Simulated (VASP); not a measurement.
# Te2Mo: single point with PBE

The system is Te2Mo.

```
Te Mo
1.0
     3.54136    0.00000    0.00000
    -1.77068    3.06691    0.00000
     0.00000    0.00000   14.41948
Te Mo
4 2
Direct
  0.33333 0.66667 0.62438
  0.66667 0.33333 0.12438
  0.33333 0.66667 0.87562
  0.66667 0.33333 0.37562
  0.33333 0.66667 0.25000
  0.66667 0.33333 0.75000
```

```yaml
Program: VASP 6.6.1
Task: single point
Functional: PBE
Potentials_or_basis: VASP PAW PBE potentials, release 64 (Te, Mo_sv)
Cutoff: 520 eV
k_mesh: 12 × 12 × 2
Occupations: gaussian, width 0.02 eV
Spin: no spin polarisation
```

| Property | Result |
| --- | --- |
| Pressure | 0.8 GPa |
| Largest force | 0.010 eV/Å |
| Band gap on the k mesh | 0.88 eV (least direct gap 1.03 eV) |

Forces on the atoms (eV/Å):
```
Te   0.000  0.000 -0.010
Te   0.000  0.000 -0.010
Te   0.000  0.000  0.010
Te   0.000  0.000  0.010
Mo   0.000  0.000  0.000
Mo   0.000  0.000  0.000
```

Levels at points of the mesh, in eV from the valence-band top:
```csv
k point,band 23,band 24,band 25,band 26,band 27,band 28,band 29,band 30
"(0.00, 0.00, 0.00)",-0.93,-0.90,-0.51,-0.01,2.95,2.95,3.04,3.04
"(0.50, 0.00, 0.00)",-0.87,-0.84,-0.48,-0.28,1.32,1.37,1.53,1.80
"(0.00, 0.00, 0.50)",-0.94,-0.94,-0.13,-0.13,2.98,2.98,2.98,2.98
"(0.50, 0.00, 0.50)",-0.84,-0.84,-0.38,-0.38,1.34,1.34,1.68,1.68
```

Wall time 99 s on 1 thread of Intel(R) Xeon(R) 6975P-C (Granite Rapids), on a shared host, peak memory 0.37 GiB.

Caveat: spin-orbit coupling is left out, which moves the levels of the heavy elements; this functional lacks dispersion, which binds layers or chains, so the pressure and a relaxed spacing across them are unreliable. A k mesh can miss the band edges.
